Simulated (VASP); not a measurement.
MgSnO2, 4 atoms in the cell. The structure is hexagonal, space group P6/mmm (No. 191). Conventional cell: a = 3.630 Å, b = 3.630 Å, c = 6.748 Å, α = 90.00°, β = 90.00°, γ = 120.00°. Mg (site symmetry 6/mmm) has 6 O at 2.10 Å within 2.8 Å. Sn (site symmetry 6/mmm) has 2 Mg at 3.37 Å and 6 Sn at 3.63 Å and 12 O at 3.97 Å within 4.4 Å. O (site symmetry -6m2) has 3 O at 2.10 Å and 3 Mg at 2.10 Å within 2.8 Å. The cell was generated, and may not be a known phase.

| Quantity | Value |
| --- | --- |
| Program | VASP 6.6.1 |
| Task | single point |
| Functional | PBE |
| Potentials or basis | VASP PAW PBE potentials, release 64 (Mg, Sn_d, O) |
| Cutoff | 600 eV |
| k mesh | 4 × 4 × 3 |
| Occupations | gaussian, width 0.15 eV |
| Spin | no spin polarisation |
| Dipole correction | no |
| Further INCAR settings | ALGO = Normal; EDIFF = 1e-06; NBANDS = 22 |

Potentials or basis: VASP PAW PBE potentials, release 64 (Mg, Sn_d, O).

Run with:

```console
$ cat potpaw_PBE.64/Mg/POTCAR potpaw_PBE.64/Sn_d/POTCAR potpaw_PBE.64/O/POTCAR > POTCAR
$ mpirun -np 1 vasp_std > vasp.out
```

Hardware: 1 thread of Intel Xeon 8481C, on a shared host.

Estimate the wall time of this run.

It took 24 s on 1 thread of Intel Xeon 8481C, on a shared host, peak memory 0.22 GiB. Counts: scf iterations 19, k points 8.
